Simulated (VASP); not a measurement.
Write the native input for VASP 6.6.1 that does the following.

```
Task                   : relaxation of the atoms
Functional             : LDA
Potentials or basis    : VASP PAW LDA potentials, release 64 (Ga_d, P)
Cutoff                 : 450 eV
k mesh                 : 8 × 6 × 1
Occupations            : fermi-dirac, width 0.02 eV
Spin                   : no spin polarisation
Dipole correction      : yes
Further INCAR settings : ALGO = Normal; EDIFF = 1e-07; NELMDL = -8; IBRION = 2; EDIFFG = -0.01; NSW = 32
```

The structure of GaP lies in POSCAR:

```
GaP
1.0
    3.8120652633      0.0000000000      0.0000000000
    0.0000000000      5.3910743960      0.0000000000
    0.0000000000      0.0000000000     19.8121000000
Ga P
3 3
Direct
    0.2500000000      0.0885920196      0.4210578904
    0.7500000000      0.6676989205      0.5000005468
    0.2500000000      0.0885883568      0.5789414484
    0.7500000000      0.8722986125      0.3932592688
    0.2500000000      0.4105261279      0.4999996247
    0.7500000000      0.8722959627      0.6067412208
```

One way to write it, as run:

INCAR

```
SYSTEM = GaP
ALGO     = Normal         ! electronic algorithm
DIPOL    = 0.5 0.5 0.500
EDIFF    = 1E-7           ! SCF threshold, eV
EDIFFG   = -0.01          ! ionic threshold
ENCUT    = 450            ! plane-wave cutoff, eV
GGA      = CA             ! functional
GGA_COMPAT= .FALSE.      
IBRION   = 2              ! ionic algorithm
IDIPOL   = 3            
ISIF     = 2              ! what is computed and relaxed
ISMEAR   = -1             ! smearing method
KPAR     = 4            
LASPH    = .TRUE.         ! aspherical terms in the spheres
LCHARG   = .FALSE.        ! write CHGCAR
LDIPOL   = .TRUE.       
LREAL    = .FALSE.        ! projectors in reciprocal space
LWAVE    = .FALSE.        ! write WAVECAR
NELM     = 120            ! most SCF steps
NELMDL   = -8           
NELMIN   = 4            
NSW      = 32             ! ionic steps
PREC     = Accurate       ! precision mode
SIGMA    = 0.02           ! smearing width, eV
```

KPOINTS

```
k-points
0
G
  8 6 1
  0 0 0
```

Potentials or basis: VASP PAW LDA potentials, release 64 (Ga_d, P).

Command:

```bash
$ cat potpaw_LDA.64/Ga_d/POTCAR potpaw_LDA.64/P/POTCAR > POTCAR
$ mpirun -np 4 vasp_std > vasp.out
```

It gave:

```yaml
Largest_force_after_relaxing: 0.008 eV/Å
Band_gap_on_the_k_mesh: 0.21 eV (least direct gap 0.72 eV)
```

Caveat: the relaxation stopped at its first step, so nothing moved; semilocal functionals underestimate gaps, and a narrow one can read as zero.

Wall time 2.6 min on 4 MPI ranks on AMD EPYC 7R43 64-Core Processor (Zen 3) (shared host), peak memory 0.37 GiB a rank.
